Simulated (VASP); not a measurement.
ZrSi7: single point with PBEsol

Crystal: ZrSi7.

```
Zr Si
1.0
     5.73349    0.00000    0.00000
     0.00000    5.73349    0.00000
     0.00000    0.00000    5.73349
Zr Si
1 7
Direct
  0.00000 0.00000 0.00000
  0.25262 0.25262 0.25262
  0.00000 0.50000 0.50000
  0.50000 0.50000 0.00000
  0.50000 0.00000 0.50000
  0.74738 0.25262 0.74738
  0.74738 0.74738 0.25262
  0.25262 0.74738 0.74738
```

```yaml
Program: VASP 6.6.1
Task: single point
Functional: PBEsol
Potentials_or_basis: VASP PAW PBE potentials, release 64 (Zr_sv, Si)
Cutoff: 500 eV
k_mesh: 4 × 4 × 4
Occupations: gaussian, width 0.1 eV
Spin: no spin polarisation
```

| Quantity | Value |
| --- | --- |
| Pressure | -3.0 GPa |
| Largest force | 1.869 eV/Å |
| Band gap on the k mesh | zero (bands 20 and 21 overlap by 0.11 eV) |

Forces in eV/Å, atoms in the order of the input:
```
Zr   0.000  0.000  0.000
Si   1.079  1.079  1.079
Si   0.000  0.000  0.000
Si   0.000  0.000  0.000
Si   0.000  0.000  0.000
Si  -1.079  1.079 -1.079
Si  -1.079 -1.079  1.079
Si   1.079 -1.079 -1.079
```

Levels at points of the mesh, in eV from the Fermi level:
```
           k point  band 16  band 17  band 18  band 19  band 20  band 21  band 22  band 23  band 24  band 25
(0.00, 0.00, 0.00)    -1.40    -1.40    -0.66    -0.66    -0.66    -0.18    -0.18     1.40     1.69     1.69
(0.50, 0.00, 0.00)    -1.65    -1.65    -0.89    -0.08    -0.08     0.86     1.12     1.89     1.91     2.21
(0.50, 0.50, 0.00)    -1.42    -1.23    -0.92    -0.07    -0.07     1.23     1.45     1.90     2.41     2.41
(0.50, 0.50, 0.50)    -0.83    -0.83    -0.81    -0.81    -0.81     1.04     1.04     1.57     1.57     1.57
```

Run time: 36 s on 1 thread of Intel Xeon 8481C, with other jobs on the host, peak memory 0.27 GiB.

Caveat: the cell stands under tension; the PAW data sets were made with another functional, which shifts forces and pressure a little.
